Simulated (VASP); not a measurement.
# YB6 (Pm-3m) in VASP: a series of runs

Runs on YB6. Level: LDA. Tasks: single point, relaxation of cell and atoms.

Everything below comes from runs of VASP 6.6.1. Logs are shortened: lines on timing, memory, paths and dates and some standing lists are left out, and cuts for length are marked.

### Step 1. The cell of the first run

The structure is cubic, space group Pm-3m (No. 221). The conventional cell has a = 4.041 Å, b = 4.041 Å, c = 4.041 Å, α = 90.00°, β = 90.00°, γ = 90.00°. Y (site symmetry m-3m) has 24 B at 2.97 Å and 6 Y at 4.04 Å within 4.1 Å. Within 2.1 Å of B (site symmetry 4mm) lie 5 B at 1.61 to 1.72 Å.

### Step 2. Single point, LDA

File INCAR:

```
SYSTEM = YB6
PREC = Accurate ; ENCUT = 520
EDIFF = 1E-7 ; ISMEAR = 0
SIGMA = 0.1 ; LREAL = .False.
LASPH = .True. ; NELM = 100
ALGO = Normal ; ISIF = 2
LWAVE = .False. ; LCHARG = .False.
NBANDS = 24
```

File KPOINTS:

```
regular mesh
0
Gamma
  10 10 10
  0 0 0
```

File POSCAR:

```
YB6
1.0
    4.0407889453      0.0000000000      0.0000000000
    0.0000000000      4.0407889453      0.0000000000
    0.0000000000      0.0000000000      4.0407889453
Y B
1 6
Direct
    0.0000000000      0.0000000000      0.0000000000
    0.1990042866      0.5000000000      0.5000000000
    0.5000000000      0.1990042866      0.5000000000
    0.8009957134      0.5000000000      0.5000000000
    0.5000000000      0.8009957134      0.5000000000
    0.5000000000      0.5000000000      0.1990042866
    0.5000000000      0.5000000000      0.8009957134
```

Potentials or basis: VASP PAW LDA potentials, release 64 (Y_sv, B).

Launch:

```sh
cat potpaw_LDA.64/Y_sv/POTCAR potpaw_LDA.64/B/POTCAR > POTCAR
mpirun -np 1 vasp_std > vasp.out
```

OUTCAR:

```text
SYSTEM = YB6
   PREC = Accurate
   ENCUT = 520
   EDIFF = 1E-7
   ISMEAR = 0
   LREAL = .False.
   LASPH = .True.
   NELM = 100
   ISIF = 2

 ion  position               nearest neighbor table
   1  0.000  0.000  0.000-   6 2.97   7 2.97   6 2.97   7 2.97   6 2.97   7 2.97   6 2.97   7 2.97
                             4 2.97   5 2.97   2 2.97   4 2.97   4 2.97   5 2.97   2 2.97   4 2.97
   2  0.199  0.500  0.500-   4 1.61   3 1.72   5 1.72   6 1.72   7 1.72   1 2.97   1 2.97   1 2.97
                             1 2.97
   3  0.500  0.199  0.500-   5 1.61   4 1.72   2 1.72   6 1.72   7 1.72   1 2.97   1 2.97   1 2.97
                             1 2.97
   4  0.801  0.500  0.500-   2 1.61   3 1.72   5 1.72   6 1.72   7 1.72   1 2.97   1 2.97   1 2.97
                             1 2.97
   5  0.500  0.801  0.500-   3 1.61   2 1.72   4 1.72   6 1.72   7 1.72   1 2.97   1 2.97   1 2.97
                             1 2.97
   6  0.500  0.500  0.199-   7 1.61   3 1.72   4 1.72   5 1.72   2 1.72   1 2.97   1 2.97   1 2.97
                             1 2.97
   7  0.500  0.500  0.801-   6 1.61   3 1.72   4 1.72   5 1.72   2 1.72   1 2.97   1 2.97   1 2.97
                             1 2.97

  LATTYP: Found a simple cubic cell.
 ALAT       =     4.0407889453

  Lattice vectors:

 A1 = (   4.0407889453,   0.0000000000,   0.0000000000)
 A2 = (   0.0000000000,   4.0407889453,   0.0000000000)
 A3 = (   0.0000000000,   0.0000000000,   4.0407889453)

Analysis of symmetry for initial positions (statically):
=====================================================================
 Subroutine PRICEL returns:
 Original cell was already a primitive cell.

 Routine SETGRP: Setting up the symmetry group for a
 simple cubic supercell.

 Subroutine GETGRP returns: Found 48 space group operations
 (whereof 48 operations were pure point group operations)
 out of a pool of 48 trial point group operations.

The static configuration has the point symmetry O_h .

Analysis of symmetry for dynamics (positions and initial velocities):
=====================================================================
 Subroutine PRICEL returns:
 Original cell was already a primitive cell.

 Routine SETGRP: Setting up the symmetry group for a
 simple cubic supercell.

 Subroutine GETGRP returns: Found 48 space group operations
 (whereof 48 operations were pure point group operations)
 out of a pool of 48 trial point group operations.

The dynamic configuration has the point symmetry O_h .

 Subroutine INISYM returns: Found 48 space group operations
 (whereof 48 operations are pure point group operations),
 and found     1 'primitive' translations

----------------------------------------------------------------------------------------

                                     Primitive cell

  volume of cell :      65.9779

  direct lattice vectors                    reciprocal lattice vectors
     4.040788945  0.000000000  0.000000000     0.247476424  0.000000000  0.000000000
     0.000000000  4.040788945  0.000000000     0.000000000  0.247476424  0.000000000
     0.000000000  0.000000000  4.040788945     0.000000000  0.000000000  0.247476424

  length of vectors
     4.040788945  4.040788945  4.040788945     0.247476424  0.247476424  0.247476424

  position of ions in fractional coordinates (direct lattice)
     0.000000000  0.000000000  0.000000000
     0.199004287  0.500000000  0.500000000
     0.500000000  0.199004287  0.500000000
     0.800995713  0.500000000  0.500000000
     0.500000000  0.800995713  0.500000000
     0.500000000  0.500000000  0.199004287
     0.500000000  0.500000000  0.800995713

  ion indices of the primitive-cell ions
   primitive index   ion index
                 1           1
                 2           2
                 3           3
                 4           4
                 5           5
                 6           6
                 7           7

----------------------------------------------------------------------------------------

 KPOINTS: regular mesh

Automatic generation of k-mesh.
 Grid dimensions read from file:
 generate k-points for:   10   10   10

 Generating k-lattice:

  Cartesian coordinates                     Fractional coordinates (reciprocal lattice)
     0.024747642  0.000000000  0.000000000     0.100000000  0.000000000  0.000000000
     0.000000000  0.024747642  0.000000000     0.000000000  0.100000000  0.000000000
     0.000000000  0.000000000  0.024747642     0.000000000  0.000000000  0.100000000

  Length of vectors
     0.024747642  0.024747642  0.024747642

  Shift w.r.t. Gamma in fractional coordinates (k-lattice)
     0.000000000  0.000000000  0.000000000

 Subroutine IBZKPT returns following result:
 ===========================================

 Found     56 irreducible k-points:

 Following reciprocal coordinates:
            Coordinates               Weight
  0.000000  0.000000  0.000000      1.000000
  0.100000  0.000000  0.000000      6.000000
  0.200000  0.000000  0.000000      6.000000
  0.300000  0.000000  0.000000      6.000000
  0.400000  0.000000  0.000000      6.000000
  0.500000  0.000000  0.000000      3.000000
[... 16 lines left out ...]
  0.200000  0.100000  0.100000     24.000000
  0.300000  0.100000  0.100000     24.000000
 [... further k-points ...]
   k-points           NKPTS =     56   k-points in BZ     NKDIM =     56   number of bands    NBANDS=     24
   number of dos      NEDOS =    301   number of ions     NIONS =      7
   total plane-waves  NPLWV =  27000
   dimension x,y,z NGX =    30 NGY =   30 NGZ =   30
   dimension x,y,z NGXF=    60 NGYF=   60 NGZF=   60
   ions per type =               1   6
   NGX,Y,Z   is equivalent  to a cutoff of  12.34, 12.34, 12.34 a.u.
   NGXF,Y,Z  is equivalent  to a cutoff of  24.69, 24.69, 24.69 a.u.
 SYSTEM =  YB6
   PREC   = accura    normal or accurate (medium, high low for compatibility)
   ISTART =      0    job   : 0-new  1-cont  2-samecut
   ICHARG =      2    charge: 1-file 2-atom 10-const
   ISPIN  =      1    spin polarized calculation?
   LNONCOLLINEAR =      F non collinear calculations
   LSORBIT =      F    spin-orbit coupling
   LASPH  =      T    aspherical Exc in radial PAW
   ENCUT  =  520.0 eV  38.22 Ry    6.18 a.u.   7.51  7.51  7.51*2*pi/ulx,y,z
   NELM   =    100;   NELMIN=  2; NELMDL= -5     # of ELM steps
   EDIFF  = 0.1E-06   stopping-criterion for ELM
   LREAL  =      F    real-space projection
   EDIFFG = 0.1E-05   stopping-criterion for IOM
   NSW    =      0    number of steps for IOM
   IBRION =     -1    ionic relax: 0-MD 1-quasi-New 2-CG
   NFREE  =      0    steps in history (QN), initial steepest desc. (CG)
   ISIF   =      2    stress and relaxation
   ISYM   =      2    0-nonsym 1-usesym 2-fastsym
   POTIM  = 0.5000    time-step for ionic-motion
   TEBEG  =    0.0;   TEEND  =   0.0 temperature during run
   PSTRESS=    0.0 pullay stress
   NELECT =      29.0000    total number of electrons
   NUPDOWN=      -1.0000    fix difference up-down
   EMIN   =  10.00;   EMAX   =-10.00  energy-range for DOS
   EFERMI =   0.00;   METHOD = LEGACY
   ISMEAR =     0;   SIGMA  =   0.10  broadening in eV -4-tet -1-fermi 0-gaus
   EFERMI_NEDOS =   21; number of points for ismear=-14 and -15
   IALGO  =     38    algorithm
   IMIX   =      4    mixing-type and parameters
     AMIX     =   0.40;   BMIX     =  1.00
     AMIX_MAG =   1.60;   BMIX_MAG =  1.00
  volume/ion in A,a.u.               =       9.43        63.61
  Fermi-wavevector in a.u.,A,eV,Ry     =   1.244729  2.352196 21.080176  1.549349
  Thomas-Fermi vector in A             =   2.378982
   LORBIT       =      0    0 simple, 1 ext, 2 COOP (PROOUT), +10 PAW based schemes
   GGA     = CA    functional components
   LHFCALC =     F    Hartree Fock is set to
   AEXX    =    0.0000 exact exchange contribution
   IVDW    =     0    specifies the selected vdW correction
   LEPSILON=     F    determine dielectric tensor
   LRPA    =     F    only Hartree local field effects (RPA)
 non-spin polarized calculation
 Gauss-broadening in eV      SIGMA  =   0.10
  energy-cutoff  :      520.00
  volume of cell :       65.98
 maximum number of plane-waves:      1806
   NGX = 15   NGY = 15   NGZ = 15

 number of electron      28.9999999 magnetization

 Free energy of the ion-electron system (eV)
  ---------------------------------------------------
  ext. energy  EPLUGINS =         0.00000000
  ---------------------------------------------------
  free energy    TOTEN  =       -54.62795055 eV

  energy without entropy =      -54.62299313  energy(sigma->0) =      -54.62547184

 E-fermi :   6.8082     XC(G=0): -11.5147

 val. band max:        6.7906522314   @ k =   0.2000   0.2000   0.0000
 cond. band min:       6.8178709102   @ k =   0.4000   0.3000   0.1000
 fundamental gap:      0.0272186788
 Fermi energy:         6.8082394630

 k-point     1 :       0.0000    0.0000    0.0000
  band No.  band energies     occupation
      1     -36.9852      2.00000
      2     -17.0541      2.00000
      3     -17.0541      2.00000
      4     -17.0541      2.00000
      5      -9.3678      2.00000
      6      -1.9502      2.00000
[... 16 lines left out ...]
     23      11.4529      0.00000
     24      13.1779      0.00000

 k-point     2 :       0.1000    0.0000    0.0000
  band No.  band energies     occupation
      1     -36.9847      2.00000
      2     -17.0673      2.00000
      3     -17.0526      2.00000
      4     -17.0526      2.00000
      5      -9.3258      2.00000
      6      -2.4110      2.00000
[... 16 lines left out ...]
     23      11.1144      0.00000
     24      13.5489      0.00000
[... 565 lines left out ...]
     23      11.0572      0.00000
     24      13.3711      0.00000

 k-point    24 :       0.3000    0.1000    0.1000
  band No.  band energies     occupation
      1     -36.9808      2.00000
      2     -17.1389      2.00000
      3     -17.0555      2.00000
      4     -17.0536      2.00000
      5      -9.0066      2.00000
      6      -3.7357      2.00000
[... 16 lines left out ...]
     23      11.9661      0.00000
     24      13.7165      0.00000

 [... further k-points ...]

------------------------ aborting loop because EDIFF is reached ----------------------------------------

  FORCE on cell =-STRESS in cart. coord.  units (eV):
  Direction    XX          YY          ZZ          XY          YZ          ZX
  --------------------------------------------------------------------------------------
  -------------------------------------------------------------------------------------
  Total        0.0875427      0.0875427      0.0875427     -0.0000000      0.0000000     -0.0000000
  in kB        2.1258478      2.1258478      2.1258478     -0.0000000      0.0000000     -0.0000000
  external PRESSURE =       2.1258478 kB  Pullay stress =       0.0000000 kB

 VOLUME and BASIS-vectors are now :
 -----------------------------------------------------------------------------
  energy-cutoff  :      520.00
  volume of cell :       65.98
      direct lattice vectors                 reciprocal lattice vectors
     4.040788945  0.000000000  0.000000000     0.247476424  0.000000000  0.000000000
     0.000000000  4.040788945  0.000000000     0.000000000  0.247476424  0.000000000
     0.000000000  0.000000000  4.040788945     0.000000000  0.000000000  0.247476424

 POSITION                                       TOTAL-FORCE (eV/Angst)
 -----------------------------------------------------------------------------------
      0.00000      0.00000      0.00000        -0.000000     -0.000000      0.000000
      0.80413      2.02039      2.02039        -0.024477     -0.000000      0.000000
      2.02039      0.80413      2.02039        -0.000000     -0.024477      0.000000
      3.23665      2.02039      2.02039         0.024477     -0.000000      0.000000
      2.02039      3.23665      2.02039        -0.000000      0.024477      0.000000
      2.02039      2.02039      0.80413        -0.000000     -0.000000     -0.024477
      2.02039      2.02039      3.23665        -0.000000     -0.000000      0.024477
 -----------------------------------------------------------------------------------
    total drift:                                0.000000     -0.000000     -0.000000

  FREE ENERGIE OF THE ION-ELECTRON SYSTEM (eV)
  ---------------------------------------------------
  free  energy   TOTEN  =       -54.6279505479 eV

  energy  without entropy=      -54.6229931319  energy(sigma->0) =      -54.62547184
```

It took 49 s on 1 thread of AMD EPYC 9R45 (Zen 5), shared host; peak memory 0.18 GiB.

Results:

| Quantity | Value |
| --- | --- |
| Free energy | -54.6280 eV |
| Pressure | 0.2 GPa |
| Largest force | 0.024 eV/Å |
| Band gap on the k mesh | zero (an odd number of electrons rules out a gap without spin polarisation) |

Forces on the atoms (eV/Å):
```
Y    0.000  0.000  0.000
B   -0.024  0.000  0.000
B    0.000 -0.024  0.000
B    0.024  0.000  0.000
B    0.000  0.024  0.000
B    0.000  0.000 -0.024
B    0.000  0.000  0.024
```

Caveat: an odd number of electrons without spin polarisation forces a metal; a magnetic or distorted state may lie lower.

### Step 3. Relaxation of cell and atoms, LDA

This run uses another cell than the first one, of 9.83 Å³/atom.

File INCAR:

```
SYSTEM = YB6
ALGO     = Normal         ! electronic algorithm
EDIFF    = 1E-7           ! SCF threshold, eV
EDIFFG   = -0.005         ! ionic threshold
ENCUT    = 600            ! plane-wave cutoff, eV
GGA      = CA             ! functional
IBRION   = 2              ! ionic algorithm
ISIF     = 3              ! what is computed and relaxed
ISMEAR   = 0              ! smearing method
LASPH    = .TRUE.         ! aspherical terms in the spheres
LCHARG   = .FALSE.        ! write CHGCAR
LREAL    = .FALSE.        ! projectors in reciprocal space
LWAVE    = .FALSE.        ! write WAVECAR
NELM     = 100            ! most SCF steps
NSW      = 70             ! ionic steps
PREC     = Accurate       ! precision mode
SIGMA    = 0.1            ! smearing width, eV
```

File KPOINTS:

```
k-points
0
G
  10 10 10
  0 0 0
```

File POSCAR:

```
YB6
1.0
    4.0977642473      0.0000000000      0.0000000000
    0.0000000000      4.0977642473      0.0000000000
    0.0000000000      0.0000000000      4.0977642473
Y B
1 6
Direct
    0.0000000000      0.0000000000      0.0000000000
    0.1989100792      0.5000000000      0.5000000000
    0.5000000000      0.1989100792      0.5000000000
    0.8010899208      0.5000000000      0.5000000000
    0.5000000000      0.8010899208      0.5000000000
    0.5000000000      0.5000000000      0.1989100792
    0.5000000000      0.5000000000      0.8010899208
```

Potentials or basis: VASP PAW LDA potentials, release 64 (Y_sv, B).

Launch:

```sh
cat potpaw_LDA.64/Y_sv/POTCAR potpaw_LDA.64/B/POTCAR > POTCAR
mpirun -np 1 vasp_std > vasp.out
```

Wall time 3.6 min (1 thread of AMD EPYC 9R45 (Zen 5), shared host); peak memory 0.22 GiB.

The run converged. Its results:

```
Free energy                           : -54.6352 eV
Relaxed volume                        : 9.44 Å³/atom
Relaxed cell                          : a = 4.042 Å, b = 4.042 Å, c = 4.042 Å, α = 90.00°, β = 90.00°, γ = 90.00°
Space group after relaxing (to 0.1 Å) : Pm-3m (No. 221)
Energy gained by relaxing             : 9.2 meV/atom
Ionic steps                           : 5
Pressure after relaxing               : 0.0 GPa
Band gap on the k mesh                : zero (an odd number of electrons rules out a gap without spin polarisation)
```

Step by step:
| step | energy change (eV) | largest force (eV/Å) | pressure (GPa) | volume (Å³) |
| --- | --- | --- | --- | --- |
| 1 | 0.0000 | 0.1595 | -7.20 | 68.81 |
| 2 | -0.0246 | 0.6990 | 5.16 | 64.50 |
| 3 | -0.0600 | 0.3003 | -0.54 | 66.32 |
| 4 | -0.0479 | 0.6093 | 1.06 | 65.54 |
| 5 | -0.0642 | 0.0007 | -0.04 | 66.05 |

Final structure:
```xyz
7
Lattice="4.0423 0.0000 0.0000 0.0000 4.0423 0.0000 0.0000 0.0000 4.0423" Properties=species:S:1:pos:R:3 pbc="T T T"
Y     0.0000    0.0000    0.0000
B     0.8041    2.0212    2.0212
B     2.0212    0.8041    2.0212
B     3.2382    2.0212    2.0212
B     2.0212    3.2382    2.0212
B     2.0212    2.0212    0.8041
B     2.0212    2.0212    3.2382
```

Levels at points of the mesh, in eV from the Fermi level:
```csv
k point,band 10,band 11,band 12,band 13,band 14,band 15,band 16,band 17,band 18
"(0.00, 0.00, 0.00)",-7.04,-7.04,-2.03,-2.03,-2.03,1.05,1.05,1.13,1.13
"(0.50, 0.00, 0.00)",-6.42,-3.96,-3.96,-3.41,-2.71,-1.35,1.25,1.25,1.53
"(0.50, 0.50, 0.00)",-6.80,-4.72,-4.72,-3.04,-3.04,1.63,1.63,1.92,2.38
"(0.50, 0.50, 0.50)",-5.99,-5.99,-2.59,-2.59,-2.59,2.74,2.93,2.93,3.30
```

Caveat: an odd number of electrons without spin polarisation forces a metal; a magnetic or distorted state may lie lower.

The gap in the log of VASP goes by the Fermi energy; the results here count the filled bands.